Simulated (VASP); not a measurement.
Si20H9F, 30 atoms in the cell. The cell holds a slab with vacuum, 30 atoms: a = 7.679 Å, b = 7.679 Å, c = 19.256 Å, α = 90.00°, β = 90.00°, γ = 90.00°. 

| Item | Value |
| --- | --- |
| Program | VASP 6.6.1 |
| Task | single point |
| Functional | PBE |
| Dispersion | D3(BJ) |
| Potentials or basis | VASP PAW PBE potentials, release 64 (H, Si, F) |
| Cutoff | 520 eV |
| k mesh | 1 × 1 × 1 |
| Occupations | fermi-dirac, width 0.05 eV |
| Spin | no spin polarisation |
| Dipole correction | no |
| Further INCAR settings | ALGO = Normal; EDIFF = 1e-06; NBANDS = 69; NELMDL = -8 |

Potentials or basis: VASP PAW PBE potentials, release 64 (H, Si, F).

The run is started by

```console
$ cat potpaw_PBE.64/H/POTCAR potpaw_PBE.64/Si/POTCAR potpaw_PBE.64/F/POTCAR > POTCAR
$ mpirun -np 1 vasp_gam > vasp.out
```

Hardware: 1 thread of Intel Xeon 8481C (shared host).

Question: How long does it take, and how much memory?

Answer: Run time: 3.8 min on 1 thread of Intel Xeon 8481C, on a shared host, peak memory 0.94 GiB. Counts: scf iterations 27, k points 1.
